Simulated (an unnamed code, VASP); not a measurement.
One calculation of Si, two programs

Contents of INCAR:

```
  ALGO = Normal
  EDIFF = 1E-8
  ENCUT = 400
  GGA = PS
  GGA_COMPAT = F
  ISIF = 2
  ISMEAR = -1
  LASPH = T
  LCHARG = F
  LEFG = T
  LREAL = F
  LWAVE = F
  NBANDS = 26
  NELM = 120
  PREC = Accurate
  SIGMA = 0.15
```

The input KPOINTS:

```
k-points
0
Gamma
  9 9 9
```

Contents of POSCAR:

```
Si
1.0
    4.6808424020      2.7024856208      1.8677535969
   -4.6808424020      2.7024856208      1.8677535969
    0.0000000000     -5.4049712417      1.8677535969
Si
8
Direct
    0.0240051726      0.7226583844      0.5263959106
    0.9759948274      0.2773416156      0.4736040894
    0.7157347757      0.7157347757      0.7157347757
    0.2773416156      0.4736040894      0.9759948274
    0.4736040894      0.9759948274      0.2773416156
    0.7226583844      0.5263959106      0.0240051726
    0.2842652243      0.2842652243      0.2842652243
    0.5263959106      0.0240051726      0.7226583844
```

Input for the unnamed code:

```yaml
crystal:
  lattice:
    - [4.6808424053, 2.7024856228, 1.8677535946]
    - [-4.6808424053, 2.7024856228, 1.8677535946]
    - [0.0, -5.4049712455, 1.8677535946]
  atoms:
    - { symbol: Si, position: [0.0240051721, 0.7226583847, 0.5263959105] }
    - { symbol: Si, position: [0.9759948279, 0.2773416153, 0.4736040895] }
    - { symbol: Si, position: [0.715734775, 0.715734775, 0.715734775] }
    - { symbol: Si, position: [0.2773416153, 0.4736040895, 0.9759948279] }
    - { symbol: Si, position: [0.4736040895, 0.9759948279, 0.2773416153] }
    - { symbol: Si, position: [0.7226583847, 0.5263959105, 0.0240051721] }
    - { symbol: Si, position: [0.284265225, 0.284265225, 0.284265225] }
    - { symbol: Si, position: [0.5263959105, 0.0240051721, 0.7226583847] }
basis:
  ecutwfc: 420
kpoints:
  mp_grid: { grid: [9, 9, 9] }
hamiltonian:
  xc: pbesol
scf:
  occupations: { method: fermi_dirac, width: 0.15 }
output:
  forces: true
  stress: true
  eigenvalues: true
  efg: {}
checkpoint:
  read: start.run
  write: ck
  compress: false
  write_wavefunctions: false
  write_every: 100000
```

Alike in both runs: task electric field gradients; functional PBEsol; k mesh 9 × 9 × 9; occupations fermi-dirac, width 0.15 eV; no spin polarisation.

|  | VASP | unnamed code |
| --- | --- | --- |
| version | VASP 6.6.1 | unnamed code |
| potentials or method | VASP PAW PBE potentials, release 64 (Si) | scalar-relativistic, plane waves, PAW |
| plane-wave cutoff (eV) | 400 | 420 |
| valence electrons in the cell | 32 | 32 |

|  | VASP | unnamed code | unnamed code less VASP |
| --- | --- | --- | --- |
| gap on the k mesh at the Fermi level (eV) | none | none | - |
| pressure (GPa) | 0.1 | 0.0 | -0.11 |
| rms of the force components (eV/Å) | 0.005 | 0.001 | -0.0044 |
| size of Vzz on the site where it differs most (V/Å²) | 7.8 | 7.2 | -0.56 |

VASP's potentials were made for PBE, not for PBEsol. Atom by atom the forces differ by 0.005 eV/Å (rms over components). A gap of «none» marks a metal or a gap that the smearing closes. The functional is the same, so the differences come from potentials, cutoffs and numerics.

Run times:

|  | unnamed code | VASP |
| --- | --- | --- |
| wall time | 4.6 s | not given |
| run on | 4 threads | 1 core |
| processor | Intel Xeon Platinum 8375C (Ice Lake) | virtual AMD Turin |
| launch command | `dft run input.yaml --threads 4 --pin off --max-ram 10240MiB --backend cpu --events-out ev --progress --plain --runs-dir out` | `mpirun -np 1 vasp_std > vasp.out` |

Each run was timed once on a shared host, so it is rough. A run may also have computed things that aren't shown. The unnamed code was a development build. These times show the scale of the cost.
